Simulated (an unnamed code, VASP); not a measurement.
One calculation of V2GeO2, two programs

```
V Ge O
1.0
     3.07285    0.00000    0.00000
    -1.53642    2.66116    0.00000
     0.00000    0.00000    8.30019
V Ge O
2 1 2
Direct
  0.33333 0.66667 0.24774
  0.66667 0.33333 0.75226
  0.00000 0.00000 0.00000
  0.66667 0.33333 0.33373
  0.33333 0.66667 0.66627
```

Alike in both runs: functional PBE; k mesh 4 × 4 × 2; occupations gaussian, width 0.15 eV; collinear spin.

The unnamed code relaxed the structure, and its values are those at the end. VASP's run is a single point on that final structure, the one shown.

```csv
,VASP,unnamed code
version,VASP 6.6.1,unnamed code
potentials or method,"VASP PAW PBE potentials, release 64 (V_sv, Ge_d, O)","scalar-relativistic, plane waves, PAW"
plane-wave cutoff (eV),520,420
valence electrons in the cell,52,52
```

```tsv
	VASP	unnamed code	unnamed code less VASP
gap on the k mesh at the Fermi level (eV)	none	none	-
pressure (GPa)	0.9	0.3	-0.61
rms of the force components (eV/Å)	0.034	0.002	-0.0318
net moment per atom (μB)	0.67	0.67	0.000
size of the moment on the site where the two differ most (μB)	1.67	1.28	-0.382
```

Site moments also hang on the region over which each program counts them. A gap of «none» marks a metal or a gap that the smearing closes. The functional is the same, so the differences come from potentials, cutoffs and numerics.

The k mesh is coarse, so the values compare programs but aren't converged.

Cost of the runs:

- unnamed code: 43 s of wall time on 1 thread of an Intel Xeon Platinum 8259CL (Skylake/Cascade Lake), started by `dft run input.yaml --threads 1 --pin off --max-ram 2560MiB --backend cpu --events-out ev --progress --plain --runs-dir out`.

Each time is that of a single run on a shared host, so it is rough. The unnamed code's time covers its whole relaxation, of 15 steps. The unnamed code was a development build. These times show the scale of the cost.
